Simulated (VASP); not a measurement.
# TiC (I4/mmm) in VASP: further runs

Runs on TiC. Level: r2SCAN. Tasks: single point.

Program: VASP 6.6.1. These are calculated values, not measurements. Logs are shortened: lines on timing, memory, paths and dates and some standing lists are left out, and cuts for length are marked.

**1. The cell of the first run**

It takes space group I4/mmm (No. 139, tetragonal). Conventional cell: a = 2.969 Å, b = 2.969 Å, c = 4.458 Å, α = 90.00°, β = 90.00°, γ = 90.00°. Ti (site symmetry 4/mmm) has 6 C at 2.10 to 2.23 Å within 2.8 Å. C (site symmetry 4/mmm) has 6 Ti at 2.10 to 2.23 Å within 2.8 Å.

**2. Single point, r2SCAN (strain -0.030 along x and y, +0.030 along z)**

The input, POSCAR:

```
TiC
1.0
    0.0000000000      2.0990800000      2.2289200000
    2.0990800000      0.0000000000      2.2289200000
    2.0990800000      2.0990800000      0.0000000000
Ti C
1 1
Direct
    0.0000000000      0.0000000000      0.0000000000
    0.5000000000      0.5000000000      0.5000000000
```

The input, INCAR.step1:

```
ALGO = Normal
EDIFF = 1E-4
ENCUT = 520
GGA = PE
ISMEAR = 0
LASPH = T
LCHARG = F
LREAL = F
LWAVE = T
NBANDS = 15
NELM = 80
PREC = Accurate
SIGMA = 0.15
```

The input, INCAR.step2:

```
ALGO = Normal
EDIFF = 1E-6
ENCUT = 520
ISIF = 2
ISMEAR = 0
ISTART = 1
LASPH = T
LCHARG = T
LELF = T
LMIXTAU = T
LREAL = F
LVHAR = T
LWAVE = F
METAGGA = R2SCAN
NBANDS = 15
NELM = 80
PREC = Accurate
SIGMA = 0.15
```

The input, KPOINTS:

```
k-points
0
Gamma
  18 18 18
```

Potentials or basis: VASP PAW PBE potentials, release 64 (Ti_sv, C).

On the command line:

```
cat potpaw_PBE.64/Ti_sv/POTCAR potpaw_PBE.64/C/POTCAR > POTCAR
cp INCAR.step1 INCAR
mpirun -np 1 vasp_std > vasp.out
cp INCAR.step2 INCAR
mpirun -np 1 vasp_std > vasp.out
```

OUTCAR:

```text
EDIFF = 1E-6
   ENCUT = 520
   ISIF = 2
   ISMEAR = 0
   ISTART = 1
   LASPH = T
   LREAL = F
   METAGGA = R2SCAN
   NELM = 80
   PREC = Accurate

 ion  position               nearest neighbor table
   1  0.000  0.000  0.000-   2 2.10   2 2.10   2 2.10   2 2.10   2 2.23   2 2.23
   2  0.500  0.500  0.500-   1 2.10   1 2.10   1 2.10   1 2.10   1 2.23   1 2.23

  LATTYP: Found a body centered tetragonal cell.
 ALAT       =     2.9685474045
 C/A-ratio  =     1.5016906899

  Lattice vectors:

 A1 = (  -2.0990800000,   0.0000000000,   2.2289200000)
 A2 = (   2.0990800000,   0.0000000000,   2.2289200000)
 A3 = (   0.0000000000,   2.0990800000,  -2.2289200000)

Analysis of symmetry for initial positions (statically):
=====================================================================
 Subroutine PRICEL returns:
 Original cell was already a primitive cell.

 Routine SETGRP: Setting up the symmetry group for a
 body centered tetragonal supercell.

 Subroutine GETGRP returns: Found 16 space group operations
 (whereof 16 operations were pure point group operations)
 out of a pool of 16 trial point group operations.

The static configuration has the point symmetry D_4h.

Analysis of symmetry for dynamics (positions and initial velocities):
=====================================================================
 Subroutine PRICEL returns:
 Original cell was already a primitive cell.

 Routine SETGRP: Setting up the symmetry group for a
 body centered tetragonal supercell.

 Subroutine GETGRP returns: Found 16 space group operations
 (whereof 16 operations were pure point group operations)
 out of a pool of 16 trial point group operations.

The dynamic configuration has the point symmetry D_4h.

 Subroutine INISYM returns: Found 16 space group operations
 (whereof 16 operations are pure point group operations),
 and found     1 'primitive' translations

----------------------------------------------------------------------------------------

                                     Primitive cell

  volume of cell :      19.6419

  direct lattice vectors                    reciprocal lattice vectors
     0.000000000  2.099080000  2.228920000    -0.238199592  0.238199592  0.224323888
     2.099080000  0.000000000  2.228920000     0.238199592 -0.238199592  0.224323888
     2.099080000  2.099080000  0.000000000     0.238199592  0.238199592 -0.224323888

  length of vectors
     3.061735000  3.061735000  2.968547405     0.404721260  0.404721260  0.404721260

  position of ions in fractional coordinates (direct lattice)
     0.000000000  0.000000000  0.000000000
     0.500000000  0.500000000  0.500000000

  ion indices of the primitive-cell ions
   primitive index   ion index
                 1           1
                 2           2

----------------------------------------------------------------------------------------

 KPOINTS: k-points

Automatic generation of k-mesh.
 Grid dimensions read from file:
 generate k-points for:   18   18   18

 Generating k-lattice:

  Cartesian coordinates                     Fractional coordinates (reciprocal lattice)
    -0.013233311  0.013233311  0.012462438     0.055555556  0.000000000  0.000000000
     0.013233311 -0.013233311  0.012462438     0.000000000  0.055555556  0.000000000
     0.013233311  0.013233311 -0.012462438     0.000000000  0.000000000  0.055555556

  Length of vectors
     0.022484514  0.022484514  0.022484514

  Shift w.r.t. Gamma in fractional coordinates (k-lattice)
     0.000000000  0.000000000  0.000000000

 Subroutine IBZKPT returns following result:
 ===========================================

 Found    480 irreducible k-points:

 Following reciprocal coordinates:
            Coordinates               Weight
  0.000000  0.000000  0.000000      1.000000
  0.055556 -0.000000  0.000000      8.000000
  0.111111 -0.000000  0.000000      8.000000
  0.166667 -0.000000  0.000000      8.000000
  0.222222 -0.000000  0.000000      8.000000
  0.277778 -0.000000  0.000000      8.000000
[... 16 lines left out ...]
 -0.277778  0.055556  0.000000      8.000000
 -0.222222  0.055556  0.000000      8.000000
 [... further k-points ...]
   k-points           NKPTS =    480   k-points in BZ     NKDIM =    480   number of bands    NBANDS=     15
   number of dos      NEDOS =    301   number of ions     NIONS =      2
   total plane-waves  NPLWV =  13824
   dimension x,y,z NGX =    24 NGY =   24 NGZ =   24
   dimension x,y,z NGXF=    48 NGYF=   48 NGZF=   48
   ions per type =               1   1
   NGX,Y,Z   is equivalent  to a cutoff of  13.03, 13.03, 13.44 a.u.
   NGXF,Y,Z  is equivalent  to a cutoff of  26.06, 26.06, 26.88 a.u.
 SYSTEM =  unknown system
   PREC   = accura    normal or accurate (medium, high low for compatibility)
   ISTART =      1    job   : 0-new  1-cont  2-samecut
   ICHARG =      0    charge: 1-file 2-atom 10-const
   ISPIN  =      1    spin polarized calculation?
   LNONCOLLINEAR =      F non collinear calculations
   LSORBIT =      F    spin-orbit coupling
   LASPH  =      T    aspherical Exc in radial PAW
   ENCUT  =  520.0 eV  38.22 Ry    6.18 a.u.   5.69  5.69  5.52*2*pi/ulx,y,z
   NELM   =     80;   NELMIN=  2; NELMDL=  0     # of ELM steps
   EDIFF  = 0.1E-05   stopping-criterion for ELM
   LREAL  =      F    real-space projection
   EDIFFG = 0.1E-04   stopping-criterion for IOM
   NSW    =      0    number of steps for IOM
   IBRION =     -1    ionic relax: 0-MD 1-quasi-New 2-CG
   NFREE  =      0    steps in history (QN), initial steepest desc. (CG)
   ISIF   =      2    stress and relaxation
   ISYM   =      2    0-nonsym 1-usesym 2-fastsym
   POTIM  = 0.5000    time-step for ionic-motion
   TEBEG  =    0.0;   TEEND  =   0.0 temperature during run
   PSTRESS=    0.0 pullay stress
   NELECT =      16.0000    total number of electrons
   NUPDOWN=      -1.0000    fix difference up-down
   EMIN   =  10.00;   EMAX   =-10.00  energy-range for DOS
   EFERMI =   0.00;   METHOD = LEGACY
   ISMEAR =     0;   SIGMA  =   0.15  broadening in eV -4-tet -1-fermi 0-gaus
   EFERMI_NEDOS =   21; number of points for ismear=-14 and -15
   IALGO  =     38    algorithm
   IMIX   =      4    mixing-type and parameters
     AMIX     =   0.40;   BMIX     =  1.00
     AMIX_MAG =   1.60;   BMIX_MAG =  1.00
  volume/ion in A,a.u.               =       9.82        66.27
  Fermi-wavevector in a.u.,A,eV,Ry     =   1.528929  2.889257 31.805307  2.337624
  Thomas-Fermi vector in A             =   2.636620
   LORBIT       =      0    0 simple, 1 ext, 2 COOP (PROOUT), +10 PAW based schemes
   METAGGA = R2SCAN    functional components
   LHFCALC =     F    Hartree Fock is set to
   AEXX    =    0.0000 exact exchange contribution
   IVDW    =     0    specifies the selected vdW correction
   LEPSILON=     F    determine dielectric tensor
   LRPA    =     F    only Hartree local field effects (RPA)
 non-spin polarized calculation
 Gauss-broadening in eV      SIGMA  =   0.15
  energy-cutoff  :      520.00
  volume of cell :       19.64
 maximum number of plane-waves:       548
   NGX = 11   NGY = 11   NGZ = 11

 number of electron      16.0000002 magnetization

 Free energy of the ion-electron system (eV)
  ---------------------------------------------------
  ext. energy  EPLUGINS =         0.00000000
  ---------------------------------------------------
  free energy    TOTEN  =       -24.78452575 eV

  energy without entropy =      -24.78168827  energy(sigma->0) =      -24.78310701

 E-fermi :   9.9046     XC(G=0): -13.7787

 val. band max:        9.9038838845   @ k =   0.1111   0.0000   0.1111
 cond. band min:       9.9164470769   @ k =   0.1111   0.0556   0.0000
 fundamental gap:      0.0125631924
 Fermi energy:         9.9045837677

 k-point     1 :       0.0000    0.0000    0.0000
  band No.  band energies     occupation
      1     -48.9632      2.00000
      2     -23.9767      2.00000
      3     -23.8995      2.00000
      4     -23.8995      2.00000
      5      -3.4771      2.00000
      6      10.4408      0.00000
      7      10.9592      0.00000
      8      10.9592      0.00000
      9      11.3863      0.00000
     10      11.4311      0.00000
     11      11.6896      0.00000
     12      11.6896      0.00000
     13      11.9207      0.00000
     14      21.6900      0.00000
     15      24.8979      0.00000

 k-point     2 :       0.0556   -0.0000    0.0000
  band No.  band energies     occupation
      1     -48.9605      2.00000
      2     -23.9839      2.00000
      3     -23.9133      2.00000
      4     -23.9003      2.00000
      5      -3.4017      2.00000
      6      10.1979      0.00569
      7      10.3773      0.00001
      8      10.6875      0.00000
      9      10.9739      0.00000
     10      11.1586      0.00000
     11      11.9061      0.00000
     12      12.3975      0.00000
     13      12.8337      0.00000
     14      21.8232      0.00000
     15      24.9242      0.00000

 k-point     3 :       0.1111   -0.0000    0.0000
  band No.  band energies     occupation
      1     -48.9529      2.00000
      2     -24.0143      2.00000
      3     -23.9428      2.00000
      4     -23.9024      2.00000
      5      -3.1794      2.00000
      6       9.4371      1.99999
      7       9.5593      1.99887
      8       9.8431      1.43762
      9      11.0513      0.00000
     10      11.2554      0.00000
     11      12.2810      0.00000
     12      13.3970      0.00000
     13      13.9044      0.00000
     14      22.1587      0.00000
     15      24.9420      0.00000
[... 343 lines left out ...]
 k-point    23 :      -0.2778    0.0556    0.0000
  band No.  band energies     occupation
      1     -48.9035      2.00000
      2     -24.3139      2.00000
      3     -24.0258      2.00000
      4     -23.9074      2.00000
      5      -1.4807      2.00000
      6       6.0122      2.00000
      7       7.3893      2.00000
      8       7.4697      2.00000
      9      12.1263      0.00000
     10      12.4026      0.00000
     11      13.5469      0.00000
     12      16.0073      0.00000
     13      17.9118      0.00000
     14      21.4707      0.00000
     15      25.7351      0.00000

 k-point    24 :      -0.2222    0.0556    0.0000
  band No.  band energies     occupation
      1     -48.9186      2.00000
      2     -24.2149      2.00000
      3     -24.0131      2.00000
      4     -23.9025      2.00000
      5      -2.0676      2.00000
      6       6.9901      2.00000
      7       7.8797      2.00000
      8       8.0027      2.00000
      9      11.7727      0.00000
     10      12.0064      0.00000
     11      13.2054      0.00000
     12      15.1474      0.00000
     13      17.0110      0.00000
     14      22.3035      0.00000
     15      25.1178      0.00000

 [... further k-points ...]

------------------------ aborting loop because EDIFF is reached ----------------------------------------

  FORCE on cell =-STRESS in cart. coord.  units (eV):
  Direction    XX          YY          ZZ          XY          YZ          ZX
  --------------------------------------------------------------------------------------
  -------------------------------------------------------------------------------------
  Total        2.4723200      2.4723200     -0.6935610      0.0000000      0.0000000     -0.0000000
  in kB      201.6660548    201.6660548    -56.5734672      0.0000000      0.0000000     -0.0000000
  external PRESSURE =     115.5862141 kB  Pullay stress =       0.0000000 kB

 VOLUME and BASIS-vectors are now :
 -----------------------------------------------------------------------------
  energy-cutoff  :      520.00
  volume of cell :       19.64
      direct lattice vectors                 reciprocal lattice vectors
     0.000000000  2.099080000  2.228920000    -0.238199592  0.238199592  0.224323888
     2.099080000  0.000000000  2.228920000     0.238199592 -0.238199592  0.224323888
     2.099080000  2.099080000  0.000000000     0.238199592  0.238199592 -0.224323888

 POSITION                                       TOTAL-FORCE (eV/Angst)
 -----------------------------------------------------------------------------------
      0.00000      0.00000      0.00000        -0.000000      0.000000      0.000000
      2.09908      2.09908      2.22892         0.000000     -0.000000     -0.000000
 -----------------------------------------------------------------------------------
    total drift:                                0.000000     -0.000000     -0.000000

  FREE ENERGIE OF THE ION-ELECTRON SYSTEM (eV)
  ---------------------------------------------------
  free  energy   TOTEN  =       -24.7845257456 eV

  energy  without entropy=      -24.7816882678  energy(sigma->0) =      -24.78310701
```

It took 3.6 min on 1 thread of Intel Xeon 6975P-C (Granite Rapids), shared host; peak memory 0.26 GiB.

What came out:

```yaml
Free_energy: -24.7845 eV
Pressure: 11.6 GPa
Band_gap_on_the_k_mesh: zero (bands 8 and 9 overlap by 1.73 eV)
```

Stress tensor (GPa, compression positive):
```
20.17  0.00  0.00
 0.00 20.17  0.00
 0.00  0.00 -5.66
```

Levels at points of the mesh, in eV from the Fermi level:
```tsv
k point	band 6	band 7	band 8	band 9	band 10	band 11
(0.00, 0.00, 0.00)	0.54	1.05	1.05	1.48	1.53	1.79
(0.50, 0.00, 0.00)	-6.26	-3.34	-3.24	3.17	3.41	4.63
(0.50, 0.50, 0.00)	-4.15	-1.59	0.20	0.20	2.85	3.90
(0.50, 0.00, 0.50)	-3.48	-1.64	-0.29	-0.25	2.84	3.73
```

Caveat: the cell differs from its parent crystal (strain -0.030 along x and y, +0.030 along z); the stress differs along the axes, from -6 to 20 GPa; the PAW data sets were made with another functional, which shifts forces and pressure a little.

**3. Single point, r2SCAN (strain +0.000 along x and y, -0.030 along z)**

The input, POSCAR:

```
TiC
1.0
    0.0000000000      2.1640000000      2.0990800000
    2.1640000000      0.0000000000      2.0990800000
    2.1640000000      2.1640000000      0.0000000000
Ti C
1 1
Direct
    0.0000000000      0.0000000000      0.0000000000
    0.5000000000      0.5000000000      0.5000000000
```

The input, INCAR.step1:

```
SYSTEM = TiC
PREC = Accurate ; ENCUT = 520
ISMEAR = 0 ; SIGMA = 0.15
LREAL = .FALSE. ; LASPH = .TRUE.
NELM = 60 ; NBANDS = 15
GGA = PE ; ALGO = Normal
EDIFF = 1E-4 ; LWAVE = .TRUE.
LCHARG = .FALSE.
```

The input, INCAR.step2:

```
SYSTEM = TiC
PREC = Accurate ; ENCUT = 520
EDIFF = 1E-6 ; ISMEAR = 0
SIGMA = 0.15 ; LREAL = .FALSE.
LASPH = .TRUE. ; NELM = 60
ALGO = Normal ; ISIF = 2
LWAVE = .FALSE. ; LCHARG = .FALSE.
METAGGA = R2SCAN ; LMIXTAU = .TRUE.
NBANDS = 15 ; ISTART = 1
```

The input, KPOINTS:

```
regular mesh
0
G
  18 18 18
  0 0 0
```

Potentials or basis: VASP PAW PBE potentials, release 64 (Ti_sv, C).

On the command line:

```
cat potpaw_PBE.64/Ti_sv/POTCAR potpaw_PBE.64/C/POTCAR > POTCAR
cp INCAR.step1 INCAR
mpirun -np 1 vasp_std > vasp.out
cp INCAR.step2 INCAR
mpirun -np 1 vasp_std > vasp.out
```

It took 3.4 min on 1 thread of Intel Xeon 6975P-C (Granite Rapids), shared host; peak memory 0.26 GiB.

Results (log left out):

* Free energy: -24.8323 eV
* Pressure: 9.9 GPa
* Band gap on the k mesh: zero (bands 8 and 9 overlap by 1.74 eV)

Stress tensor (GPa, compression positive):
```
 4.99  0.00  0.00
 0.00  4.99  0.00
 0.00  0.00 19.84
```

Levels at points of the mesh, in eV from the Fermi level:
| k point | band 6 | band 7 | band 8 | band 9 | band 10 | band 11 |
| --- | --- | --- | --- | --- | --- | --- |
| (0.00, 0.00, 0.00) | 0.79 | 0.79 | 1.04 | 1.65 | 1.65 | 1.67 |
| (0.50, 0.00, 0.00) | -6.25 | -3.28 | -3.24 | 3.21 | 3.35 | 4.58 |
| (0.50, 0.50, 0.00) | -3.47 | -1.65 | -0.29 | -0.29 | 2.87 | 3.95 |
| (0.50, 0.00, 0.50) | -3.83 | -1.61 | -0.06 | -0.02 | 2.84 | 3.83 |

Caveat: the cell differs from its parent crystal (strain +0.000 along x and y, -0.030 along z); the stress differs along the axes, from 5 to 20 GPa; the PAW data sets were made with another functional, which shifts forces and pressure a little.
